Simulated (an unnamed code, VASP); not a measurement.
Tc in VASP and in the unnamed code

```xyz
4
Lattice="2.7931 0.0000 0.0000 -1.3965 2.4189 0.0000 0.0000 0.0000 8.9417" Properties=species:S:1:pos:R:3 pbc="T T T"
Tc    1.3965    0.8063    6.7063
Tc    0.0000    0.0000    4.4708
Tc    0.0000    1.6126    2.2354
Tc    0.0000    0.0000    0.0000
```

Change from the starting cell: volume scaled by 1.06.

Alike in both runs: task single point; functional PBEsol; k mesh 11 × 11 × 3; occupations fermi-dirac, width 0.05 eV; no spin polarisation.

|  | VASP | unnamed code |
| --- | --- | --- |
| version | VASP 6.6.1 | unnamed code |
| potentials or method | VASP PAW PBE potentials, release 64 (Tc_pv), cutoff 520 eV | all-electron LAPW, scalar-relativistic |

VASP gave:

| Quantity | Value |
| --- | --- |
| gap on the k mesh at the Fermi level (eV) | none |
| pressure (GPa) | -21.4 |
| traceless stress, the component that is largest in VASP (GPa) | 0.78 |

Q: Estimate the unnamed code's values.

A: gap on the k mesh at the Fermi level (eV): none; pressure (GPa): -20.8; traceless stress, the component that is largest in VASP (GPa): 0.81.

VASP's potentials were made for PBE, not for PBEsol. A gap of «none» marks a metal or a gap that the smearing closes. The unnamed code ran all-electron here, and VASP with PAW potentials.

Cost of the runs:

- unnamed code: 31 s of wall time on 2 threads of an Arm Neoverse N1, started by `dft run input.yaml --threads 2 --pin off --max-ram 8192MiB --backend cpu --events-out ev --progress --plain --runs-dir out`.

Each run was timed once on a shared host, so it is rough. A run may also have computed things that aren't shown. The unnamed code was a development build.
